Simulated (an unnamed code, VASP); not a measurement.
# TiO2: VASP beside the unnamed code

INCAR

```
  ALGO = Normal
  EDIFF = 1E-6
  ENCUT = 600
  GGA = PE
  GGA_COMPAT = False
  ISIF = 2
  ISMEAR = 0
  LASPH = True
  LCHARG = False
  LREAL = False
  LWAVE = False
  NBANDS = 33
  NELM = 120
  PREC = Accurate
  SIGMA = 0.02
```

The input KPOINTS:

```
k-points
0
Gamma
  10 10 10
```

File POSCAR:

```
TiO2
1.0
   -1.8994821030      1.8994821030      4.8502670077
    1.8994821030     -1.8994821030      4.8502670077
    1.8994821030      1.8994821030     -4.8502670077
Ti O
2 4
Direct
    0.0000000000      0.0000000000      0.0000000000
    0.7500000000      0.2500000000      0.5000000000
    0.2064519537      0.2064519537      0.0000000000
    0.9564519537      0.4564519537      0.5000000000
    0.5435480463      0.0435480463      0.5000000000
    0.7935480463      0.7935480463      0.0000000000
```

Input for the unnamed code:

```yaml
crystal:
  lattice:
    - [-1.899482103, 1.899482103, 4.8502670077]
    - [1.899482103, -1.899482103, 4.8502670077]
    - [1.899482103, 1.899482103, -4.8502670077]
  atoms:
    - { symbol: Ti, position: [0.0, 0.0, 0.0] }
    - { symbol: Ti, position: [0.75, 0.25, 0.5] }
    - { symbol: O, position: [0.2064519537, 0.2064519537, 0.0] }
    - { symbol: O, position: [0.9564519537, 0.4564519537, 0.5] }
    - { symbol: O, position: [0.5435480463, 0.0435480463, 0.5] }
    - { symbol: O, position: [0.7935480463, 0.7935480463, 0.0] }
basis:
  ecutwfc: 600.0
kpoints:
  mp_grid: { grid: [10, 10, 10] }
  band_path:
    path:
      - [[0.0, 0.0, 0.0], [0.0, 0.0, 0.5], [0.25, 0.25, 0.25], [0.0, 0.5, 0.0], [0.0, 0.0, 0.0], [0.5, 0.5, -0.5], [0.28834239, 0.71165761, -0.28834239]]
      - [[-0.28834239, 0.28834239, 0.28834239], [0.0, 0.0, 0.0]]
      - [[0.0, 0.0, 0.5], [-0.07668477, 0.07668477, 0.5]]
      - [[0.5, 0.5, -0.07668477], [0.5, 0.5, -0.5]]
    npoints: 10
hamiltonian:
  xc: pbe
  pseudopotentials: { kind: paw }
scf:
  occupations: { method: gaussian, width: 0.02 }
  n_extra_bands: 9
output:
  forces: true
  stress: true
  eigenvalues: true
  write_density: true
  write_potential: true
  elf: true
  volumetric_format: npy
```

Alike in both runs: task single point; functional PBE; k mesh 10 × 10 × 10; occupations gaussian, width 0.02 eV; no spin polarisation.

```csv
,VASP,unnamed code
version,VASP 6.6.1,unnamed code
potentials or method,"VASP PAW PBE potentials, release 64 (Ti_sv, O)","scalar-relativistic, plane waves, PAW"
plane-wave cutoff (eV),600,600
valence electrons in the cell,48,48
```

|  | VASP | unnamed code | unnamed code less VASP |
| --- | --- | --- | --- |
| gap on the k mesh at the Fermi level (eV) | 2.11 | 2.14 | +0.022 |
| least direct gap on the mesh (eV) | 2.41 | 2.43 | +0.020 |
| pressure (GPa) | 0.4 | 0.0 | -0.43 |
| rms of the force components (eV/Å) | 0.008 | 0.001 | -0.0076 |

Atom by atom the forces differ by 0.008 eV/Å (rms over components).

How long it took:

|  | VASP | unnamed code |
| --- | --- | --- |
| wall time | not given | 17 s |
| run on | 1 core | 2 threads |
| processor | virtual AMD Turin | Intel Xeon at 2.7 GHz |
| launch command | `mpirun -np 1 vasp_std > vasp.out` | `dft run input.yaml --threads 2 --pin off --max-ram 5120MiB --backend cpu --events-out ev --progress --plain --runs-dir out` |

Each run was timed once on a host shared with other jobs, which can slow it. A time includes anything else that the run computed. The unnamed code was a development build. These times show the scale of the cost.
